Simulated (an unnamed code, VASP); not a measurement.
# One calculation of Ga, two programs

Contents of INCAR:

```
ALGO     = Normal         # electronic algorithm
EDIFF    = 1E-7           # SCF threshold, eV
EDIFFG   = -0.0325        # ionic threshold
ENCUT    = 600            # plane-wave cutoff, eV
GGA      = PE             # functional
IBRION   = 2              # ionic algorithm
ISIF     = 3              # what is computed and relaxed
ISMEAR   = 0              # smearing method
LASPH    = True           # aspherical terms in the spheres
LCHARG   = False          # write CHGCAR
LREAL    = False          # projectors in reciprocal space
LWAVE    = False          # write WAVECAR
NELM     = 60             # most SCF steps
NSW      = 90             # ionic steps
PREC     = Accurate       # precision mode
SIGMA    = 0.1            # smearing width, eV
```

File KPOINTS:

```
k-points
0
Gamma
  6 6 6
```

File POSCAR:

```
Ga
1.0
    0.0000000000      3.1756960551      3.1756960551
    3.1756960551      0.0000000000      3.1756960551
    3.1756960551      3.1756960551      0.0000000000
Ga
1
Direct
    0.0000000000      0.0000000000      0.0000000000
```

Input for the unnamed code:

```yaml
crystal:
  lattice:
    - [0.0, 3.1756960551, 3.1756960551]
    - [3.1756960551, 0.0, 3.1756960551]
    - [3.1756960551, 3.1756960551, 0.0]
  atoms:
    - { symbol: Ga, position: [0.0, 0.0, 0.0] }
basis:
  ecutwfc: 420
kpoints:
  mp_grid: { grid: [6, 6, 6] }
hamiltonian:
  xc: pbe
scf:
  occupations: { method: gaussian, width: 0.1 }
output:
  forces: true
  stress: true
  eigenvalues: true
relax:
  adjacent_minimum: "off"
  f_tol: 0.0325
  max_steps: 70
  cell: { stress_tol: 0.24 }
```

Alike in both runs: task relaxation of cell and atoms; functional PBE; k mesh 6 × 6 × 6; occupations gaussian, width 0.1 eV; no spin polarisation.

```csv
,VASP,unnamed code
version,VASP 6.6.1,unnamed code
potentials or method,"VASP PAW PBE potentials, release 64 (Ga_d), cutoff 600 eV","scalar-relativistic, plane waves, PAW"
valence electrons in the cell,13,13
```

|  | VASP | unnamed code | unnamed code less VASP |
| --- | --- | --- | --- |
| gap on the k mesh at the Fermi level, each at its own relaxed structure (eV) | none | none | - |
| relaxed volume (Å³/atom) | 18.35 | 18.30 | -0.053 |
| relaxed cell length with the largest relative difference (Å) | 2.961 | 2.958 | -0.0028 |

A gap of «none» marks a metal or a gap that the smearing closes.

Noted on VASP's run: the volume moved by over 15 %.

Time and hardware:

|  | unnamed code | VASP |
| --- | --- | --- |
| wall time | 6.5 s | not given |
| run on | 2 threads | 1 core |
| processor | Arm Neoverse V1 | Intel Xeon 8259CL |
| launch command | `dft run input.yaml --threads 2 --pin off --max-ram 5120MiB --backend cpu --events-out ev --progress --plain --runs-dir out` | `mpirun -np 1 vasp_std > vasp.out` |

Each time is that of a single run on a shared host, so it is rough. The unnamed code's time covers its whole relaxation, of 12 steps. The unnamed code was a development build.
